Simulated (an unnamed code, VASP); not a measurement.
Two plane-wave programs on GaSb

```
Ga Sb
1.0
     0.00000    3.02443    3.02443
     3.02443    0.00000    3.02443
     3.02443    3.02443    0.00000
Ga Sb
1 1
Direct
  0.00000 0.00000 0.00000
  0.25000 0.25000 0.25000
```

Alike in both runs: functional LDA; k mesh 10 × 10 × 10; occupations gaussian, width 0.1 eV; no spin polarisation.

The unnamed code relaxed the structure, and its values are those at the end. VASP's run is a single point on that final structure, the one shown.

|  | VASP | unnamed code |
| --- | --- | --- |
| version | VASP 6.6.1 | unnamed code |
| potentials or method | VASP PAW LDA potentials, release 64 (Ga_d, Sb), cutoff 520 eV | scalar-relativistic, plane waves, PAW |
| valence electrons in the cell | 18 | 28 |

```csv
,VASP,unnamed code,unnamed code less VASP
gap on the k mesh at the Fermi level (eV),0.12,0.07,-0.051
least direct gap on the mesh (eV),0.12,0.07,-0.051
pressure (GPa),0.2,0.0,-0.19
```

LDA's correlation is that of Perdew and Zunger in VASP and of Perdew and Wang (1992) in the unnamed code. VASP's potentials hold 18 valence electrons a cell and the unnamed code's 28, so a difference there can come from the potentials and not from the codes.

Neither program's run includes spin-orbit coupling.

Time and hardware:

- unnamed code: 11 s of wall time on 4 threads of an Intel Xeon Platinum 8259CL (Skylake/Cascade Lake), started by `dft run input.yaml --threads 4 --pin off --max-ram 10240MiB --backend cpu --events-out ev --progress --plain --runs-dir out`.

Each time is that of a single run on a shared host, so it is rough. The unnamed code's time covers its whole relaxation, of 5 steps. The unnamed code was a development build.
